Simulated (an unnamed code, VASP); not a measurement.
One calculation of Ge2F3, two programs

```
CELL_PARAMETERS angstrom
4.57066 0.00000 0.00000
-2.28533 3.95830 0.00000
0.00000 0.00000 4.21839
ATOMIC_POSITIONS crystal
Ge 0.00000 0.00000 0.76434
Ge 0.00000 0.00000 0.23566
F 0.50000 0.00000 0.00000
F 0.00000 0.50000 0.00000
F 0.50000 0.50000 0.00000
```

Alike in both runs: task single point; functional PBE; k mesh 6 × 6 × 4; occupations gaussian, width 0.1 eV; no spin polarisation.

```csv
,VASP,unnamed code
version,VASP 6.6.1,unnamed code
potentials or method,"VASP PAW PBE potentials, release 64 (Ge_d, F)","scalar-relativistic, plane waves, PAW"
plane-wave cutoff (eV),520,420
valence electrons in the cell,49,49
```

```tsv
	VASP	unnamed code	unnamed code less VASP
gap on the k mesh at the Fermi level (eV)	none	none	-
pressure (GPa)	18.5	18.6	+0.10
traceless stress, the component that is largest in VASP (GPa)	28.89	28.76	-0.130
rms of the force components (eV/Å)	1.245	1.200	-0.0446
```

Atom by atom the forces differ by 0.045 eV/Å (rms over components). A gap of «none» marks a metal or a gap that the smearing closes. With one functional, cell and mesh, what is left measures potentials, basis and numerics.

The k mesh is coarse, so the values compare programs but aren't converged.

Run times:

|  | VASP | unnamed code |
| --- | --- | --- |
| wall time | not given | 3.2 s |
| run on | 1 core | 1 thread |
| processor | AMD EPYC 9R45 (Zen 5) | Arm Neoverse V1 |
| launch command | `mpirun -np 1 vasp_std > vasp.out` | `dft run input.yaml --threads 1 --pin off --max-ram 2560MiB --backend cpu --events-out ev --progress --plain --runs-dir out` |

Each run was timed once on a shared host, so it is rough. A run may also have computed things that aren't shown. The unnamed code was a development build.
